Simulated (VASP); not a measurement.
# NbAl2N3 (P-6m2) in VASP: further runs, part 2 of 2

VASP 6.6.1. Earlier steps stand in the parts before.

## (3) Relaxation of cell and atoms, PBE

This run uses another cell than the first one, of 12.48 Å³/atom.

Input file INCAR:

```
  ALGO = Normal
  EDIFF = 1E-7
  EDIFFG = -0.08
  ENCUT = 600
  GGA = PE
  GGA_COMPAT = False
  IBRION = 2
  ISIF = 3
  ISMEAR = 0
  LASPH = True
  LCHARG = False
  LREAL = False
  LWAVE = False
  NELM = 120
  NELMIN = 4
  NSW = 36
  PREC = Accurate
  SIGMA = 0.15
```

Input file KPOINTS:

```
k-points
0
Gamma
  4 4 2
```

Input file POSCAR:

```
NbAl2N3
1.0
    3.5900728500      0.0000000000      0.0000000000
   -1.7950364300      3.1090942900      0.0000000000
    0.0000000000      0.0000000000      6.7094975000
Al Nb N
2 1 3
Direct
    0.6666666700      0.3333333300      0.2480740000
    0.6666666700      0.3333333300      0.7519260000
    0.0000000000      0.0000000000      0.0000000000
    0.0000000000      0.0000000000      0.5000000000
    0.3333333300      0.6666666700      0.0000000000
    0.3333333300      0.6666666700      0.5000000000
```

Potentials or basis: VASP PAW PBE potentials, release 64 (Al, Nb_sv, N).

Launch:

```bash
> cat potpaw_PBE.64/Al/POTCAR potpaw_PBE.64/Nb_sv/POTCAR potpaw_PBE.64/N/POTCAR > POTCAR
> mpirun -np 1 vasp_std > vasp.out
```

OUTCAR:

```text
EDIFF = 1E-7
   EDIFFG = -0.08
   ENCUT = 600
   GGA = PE
   IBRION = 2
   ISIF = 3
   ISMEAR = 0
   LASPH = True
   LREAL = False
   NELM = 120
   NELMIN = 4
   NSW = 36
   PREC = Accurate

 ion  position               nearest neighbor table
   1  0.667  0.333  0.248-   3 2.66   3 2.66   3 2.66   2 3.33
   2  0.667  0.333  0.752-   3 2.66   3 2.66   3 2.66   1 3.33
   3  0.000  0.000  0.000-   5 2.07   5 2.07   5 2.07   1 2.66   2 2.66   2 2.66   1 2.66   2 2.66
                             1 2.66
   4  0.000  0.000  0.500-
   5  0.333  0.667  0.000-   3 2.07   3 2.07   3 2.07
   6  0.333  0.667  0.500-

  LATTYP: Found a hexagonal cell.
 ALAT       =     3.5900728500
 C/A-ratio  =     1.8689028831

  Lattice vectors:

 A1 = (   3.5900728500,   0.0000000000,   0.0000000000)
 A2 = (  -1.7950364300,   3.1090942900,   0.0000000000)
 A3 = (   0.0000000000,   0.0000000000,   6.7094975000)

Analysis of symmetry for initial positions (statically):
=====================================================================
 Subroutine PRICEL returns:
 Original cell was already a primitive cell.

 Routine SETGRP: Setting up the symmetry group for a
 hexagonal supercell.
[... 161 lines left out ...]

------------------------ aborting loop because EDIFF is reached ----------------------------------------

  FORCE on cell =-STRESS in cart. coord.  units (eV):
  Direction    XX          YY          ZZ          XY          YZ          ZX
  --------------------------------------------------------------------------------------
  -------------------------------------------------------------------------------------
  Total       -0.8459157     -0.8459157      2.0916080      0.0000000      0.0000000      0.0000000
  in kB      -18.0971646    -18.0971646     44.7469801      0.0000000      0.0000000      0.0000000
  external PRESSURE =       2.8508837 kB  Pullay stress =       0.0000000 kB
[... 101 lines left out ...]
  FREE ENERGIE OF THE ION-ELECTRON SYSTEM (eV)
  ---------------------------------------------------
  free  energy   TOTEN  =       -37.1105612299 eV

  energy  without entropy=      -37.0292816528  energy(sigma->0) =      -37.06992144

[... ionic steps 4 to 11 ...]

--------------------------------------- Ionic step       12  -------------------------------------------

 number of electron      34.0000000 magnetization

------------------------ aborting loop because EDIFF is reached ----------------------------------------
[... 75 lines left out ...]
--------------------------------------- Ionic step       14  -------------------------------------------

 number of electron      34.0000000 magnetization

 Free energy of the ion-electron system (eV)
  ---------------------------------------------------
  ext. energy  EPLUGINS =         0.00000000
  ---------------------------------------------------
  free energy    TOTEN  =       -38.51412371 eV

  energy without entropy =      -38.49560703  energy(sigma->0) =      -38.50486537

 E-fermi :   8.1104     XC(G=0): -11.1271

 val. band max:        8.0322658383   @ k =   0.5000   0.0000   0.0000
 cond. band min:       8.1227435746   @ k =   0.5000   0.0000   0.5000
 fundamental gap:      0.0904777363
 Fermi energy:         8.1104453235

 k-point     1 :       0.0000    0.0000    0.0000
  band No.  band energies     occupation
      1     -47.4902      2.00000
      2     -23.5744      2.00000
      3     -23.5047      2.00000
      4     -23.5047      2.00000
      5     -10.2295      2.00000
      6      -7.2553      2.00000
[... 214 lines left out ...]
  FREE ENERGIE OF THE ION-ELECTRON SYSTEM (eV)
  ---------------------------------------------------
  free  energy   TOTEN  =       -38.5141237067 eV

  energy  without entropy=      -38.4956070259  energy(sigma->0) =      -38.50486537

 reached required accuracy - stopping structural energy minimisation
```

OSZICAR:

```text
N       E                     dE             d eps       ncg     rms          rms(c)
DAV:   1     0.282029497680E+03    0.28203E+03   -0.18624E+04   336   0.172E+03
DAV:   2    -0.100988421223E+02   -0.29213E+03   -0.28266E+03   434   0.474E+02
DAV:   3    -0.373315688839E+02   -0.27233E+02   -0.26519E+02   544   0.121E+02
[... 183 lines left out ...]
DAV:   5    -0.385141018377E+02    0.12265E-04   -0.23820E-04   532   0.103E-01    0.373E-02
DAV:   6    -0.385141161408E+02   -0.14303E-04   -0.30693E-05   486   0.424E-02    0.175E-02
DAV:   7    -0.385141234896E+02   -0.73488E-05   -0.16298E-05   667   0.278E-02    0.322E-03
DAV:   8    -0.385141236217E+02   -0.13209E-06   -0.14992E-06   483   0.950E-03    0.183E-03
DAV:   9    -0.385141237067E+02   -0.84992E-07   -0.85052E-08   258   0.315E-03
  14 F= -.38514124E+02 E0= -.38504865E+02  d E =-.116335E-02
```

CONTCAR:

```text
NbAl2N3
   1.00000000000000
     3.4476803877048559    0.0000000002234008    0.0000000000000000
    -1.7238401984606433    2.9857788001790690    0.0000000000000000
     0.0000000000000000   -0.0000000000000000    7.2997135945858194
  Al              Nb              N
     2     1     3
Direct
     0.6666666699999979    0.3333333300000021    0.3306583801290545
     0.6666666699999979    0.3333333300000021    0.6693416198709454
     1.0000000000000000    1.0000000000000000    0.0000000000000000
     1.0000000000000000    1.0000000000000000    0.5000000000000000
     0.3333333300000021    0.6666666699999979    1.0000000000000000
     0.3333333300000021    0.6666666699999979    0.5000000000000000

  0.00000000E+00  0.00000000E+00  0.00000000E+00
  0.00000000E+00  0.00000000E+00  0.00000000E+00
  0.00000000E+00  0.00000000E+00  0.00000000E+00
  0.00000000E+00  0.00000000E+00  0.00000000E+00
  0.00000000E+00  0.00000000E+00  0.00000000E+00
  0.00000000E+00  0.00000000E+00  0.00000000E+00
```

Wall time 4.7 min (1 thread of Intel Xeon 8481C, shared host); peak memory 0.23 GiB.

Results:

- Free energy: -38.5141 eV
- Relaxed volume: 12.52 Å³/atom
- Relaxed cell: a = 3.448 Å, b = 3.448 Å, c = 7.300 Å, α = 90.00°, β = 90.00°, γ = 120.00°
- Space group after relaxing (to 0.1 Å): P-6m2 (No. 187)
- Energy gained by relaxing: 491.7 meV/atom
- Ionic steps: 14
- Pressure after relaxing: 0.4 GPa
- Largest force after relaxing: 0.079 eV/Å
- Band gap on the k mesh: zero (bands 17 and 18 overlap by 0.61 eV)

Forces on the atoms (eV/Å):
```
Al   0.000  0.000 -0.079
Al   0.000  0.000  0.079
Nb   0.000  0.000  0.000
N    0.000  0.000  0.000
N    0.000  0.000  0.000
N    0.000  0.000  0.000
```

Step by step:
```tsv
step	energy change (eV)	largest force (eV/Å)	pressure (GPa)	volume (Å³)
1	0.0000	3.9031	0.29	74.89
2	-1.3874	3.2543	-3.84	75.12
3	-1.5468	6.7719	4.83	75.64
4	-2.5736	1.7190	-5.25	75.33
5	-2.7448	1.6050	-2.47	75.50
6	-2.8173	0.0393	-4.23	75.43
7	-2.8210	0.2147	-4.00	75.44
8	-2.7856	0.0843	11.37	70.88
9	-2.9211	0.1409	2.47	73.27
10	-2.9417	0.4295	-0.04	75.14
11	-2.9440	0.2982	0.54	74.67
12	-2.9490	0.0497	-0.82	75.54
13	-2.9491	0.0825	-0.64	75.42
14	-2.9503	0.0787	0.42	75.14
```

Final structure:
```
Al Nb N
1.0
     3.44768    0.00000    0.00000
    -1.72384    2.98578    0.00000
     0.00000    0.00000    7.29971
Al Nb N
2 1 3
Direct
  0.66667 0.33333 0.33066
  0.66667 0.33333 0.66934
  0.00000 0.00000 0.00000
  0.00000 0.00000 0.50000
  0.33333 0.66667 0.00000
  0.33333 0.66667 0.50000
```

Caveat: the k points lie up to 0.53 Å⁻¹ apart in the final cell, too coarse for converged energies and pressures of a metal; the relaxation stopped at a loose force limit of 0.08 eV/Å, so its end isn't a converged minimum.

The gap in the log of VASP goes by the Fermi energy; the results here count the filled bands.